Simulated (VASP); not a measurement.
Write the native input for VASP 6.6.1 that does the following.

```
Task                   : relaxation of cell and atoms
Functional             : PBE
Potentials or basis    : VASP PAW PBE potentials, release 64 (Sn_d, Pb_d, O)
Cutoff                 : 600 eV
k mesh                 : 4 × 4 × 1
Occupations            : gaussian, width 0.1 eV
Spin                   : no spin polarisation
Dipole correction      : no
Further INCAR settings : ALGO = Normal; EDIFF = 1e-06; IBRION = 2; EDIFFG = -0.04; NSW = 90; ISIF = 3
```

The structure of SnPb2O3 lies in POSCAR:

```
SnPb2O3
1.0
    3.9025078900      0.0000000000      0.0000000000
    0.0000000000      3.9025078900      0.0000000000
    0.0000000000      0.0000000000     15.3967249500
Sn Pb O
2 4 6
Direct
    0.5000000000      0.5000000000      0.0753249300
    0.5000000000      0.5000000000      0.4086582600
    0.5000000000      0.5000000000      0.7419915900
    0.0000000000      0.0000000000      0.2580084100
    0.0000000000      0.0000000000      0.5913417400
    0.0000000000      0.0000000000      0.9246750700
    0.5000000000      0.0000000000      0.0000000000
    0.5000000000      0.0000000000      0.3333333300
    0.5000000000      0.0000000000      0.6666666700
    0.0000000000      0.5000000000      0.0000000000
    0.0000000000      0.5000000000      0.3333333300
    0.0000000000      0.5000000000      0.6666666700
```

The input as run:

INCAR

```
  PREC = Accurate
  ENCUT = 600
  EDIFF = 1E-6
  ISMEAR = 0
  SIGMA = 0.1
  LREAL = F
  LASPH = T
  NELM = 80
  ALGO = Normal
  ISIF = 3
  LWAVE = F
  LCHARG = F
  GGA = PE
  IBRION = 2
  NSW = 90
  EDIFFG = -0.04
```

KPOINTS

```
regular mesh
0
Gamma
  4 4 1
```

Potentials or basis: VASP PAW PBE potentials, release 64 (Sn_d, Pb_d, O).

The run is started by

```console
$ cat potpaw_PBE.64/Sn_d/POTCAR potpaw_PBE.64/Pb_d/POTCAR potpaw_PBE.64/O/POTCAR > POTCAR
$ mpirun -np 1 vasp_std > vasp.out
```

It gave:

```json
{
  "Relaxed volume": "20.95 Å³/atom",
  "Relaxed cell": "a = 3.992 Å, b = 3.992 Å, c = 15.776 Å, α = 90.00°, β = 90.00°, γ = 90.00°",
  "Space group after relaxing (to 0.1 Å)": "P4mm (No. 99)",
  "Energy gained by relaxing": "40.3 meV/atom",
  "Ionic steps": "9",
  "Pressure after relaxing": "0.0 GPa",
  "Largest force after relaxing": "0.040 eV/Å",
  "Band gap on the k mesh": "1.20 eV (least direct gap 1.63 eV)"
}
```

Caveat: spin-orbit coupling is left out, which moves the levels of the heavy elements.

Wall time 16 min on 1 thread of Intel(R) Xeon(R) Platinum 8488C (Sapphire Rapids), with other jobs on the host, peak memory 0.44 GiB.
